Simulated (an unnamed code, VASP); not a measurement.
B2O: VASP beside the unnamed code

The input INCAR:

```
PREC = Accurate
ENCUT = 520
EDIFF = 1E-6
ISMEAR = 0
SIGMA = 0.15
LREAL = F
LASPH = T
NELM = 60
ALGO = Fast
ISIF = 2
LWAVE = F
LCHARG = F
GGA = PE
IVDW = 12
NBANDS = 21
```

The input KPOINTS:

```
Automatic mesh
0
Gamma
  21 21 6
```

File POSCAR:

```
B2O
1.0
    2.6142139462      0.0000000000      0.0000000000
   -1.3071069731      2.2639756883      0.0000000000
    0.0000000000      0.0000000000      8.8096395772
B O
4 2
Direct
    0.0000000000      0.0000000000      0.4099026039
    0.0000000000      0.0000000000      0.5900973961
    0.6666666667      0.3333333333      0.0293462865
    0.3333333333      0.6666666667      0.9706537135
    0.6666666667      0.3333333333      0.3525784977
    0.3333333333      0.6666666667      0.6474215023
```

Input for the unnamed code:

```yaml
crystal:
  lattice:
    - [2.6142139462, 0.0, 0.0]
    - [-1.3071069731, 2.2639756883, 0.0]
    - [0.0, 0.0, 8.8096395772]
  atoms:
    - { symbol: B, position: [0.0, 0.0, 0.4099026039] }
    - { symbol: B, position: [0.0, 0.0, 0.5900973961] }
    - { symbol: B, position: [0.6666666667, 0.3333333333, 0.0293462865] }
    - { symbol: B, position: [0.3333333333, 0.6666666667, 0.9706537135] }
    - { symbol: O, position: [0.6666666667, 0.3333333333, 0.3525784977] }
    - { symbol: O, position: [0.3333333333, 0.6666666667, 0.6474215023] }
basis:
  ecutwfc: 520.0
kpoints:
  mp_grid: { grid: [21, 21, 6] }
hamiltonian:
  xc: pbe
  dispersion: d3bj
scf:
  occupations: { method: gaussian, width: 0.15 }
output:
  forces: true
  stress: true
  eigenvalues: true
```

Alike in both runs: task single point; functional PBE; dispersion D3(BJ); k mesh 21 × 21 × 6; occupations gaussian, width 0.15 eV; no spin polarisation.

|  | VASP | unnamed code |
| --- | --- | --- |
| version | VASP 6.6.1 | unnamed code |
| potentials or method | VASP PAW PBE potentials, release 64 (B, O) | scalar-relativistic, plane waves, PAW |
| plane-wave cutoff (eV) | 520 | 520 |
| valence electrons in the cell | 24 | 24 |

```tsv
	VASP	unnamed code	unnamed code less VASP
gap on the k mesh at the Fermi level (eV)	none	none	-
pressure (GPa)	0.9	0.7	-0.22
traceless stress, the component that is largest in VASP (GPa)	17.71	18.08	+0.369
rms of the force components (eV/Å)	0.832	0.826	-0.0064
```

Atom by atom the forces differ by 0.010 eV/Å (rms over components). A gap of «none» marks a metal or a gap that the smearing closes.

Time and hardware:

|  | VASP | unnamed code |
| --- | --- | --- |
| wall time | not given | 9 s |
| run on | 1 core | 2 threads |
| processor | virtual AMD Turin | Arm Neoverse V1 |
| launch command | `mpirun -np 1 vasp_std > vasp.out` | `dft run input.yaml --threads 2 --pin off --max-ram 4096MiB --backend cpu --events-out ev --progress --plain --runs-dir out` |

Each run was timed once on a host shared with other jobs, which can slow it. A run may also have computed things that aren't shown. The unnamed code was a development build.
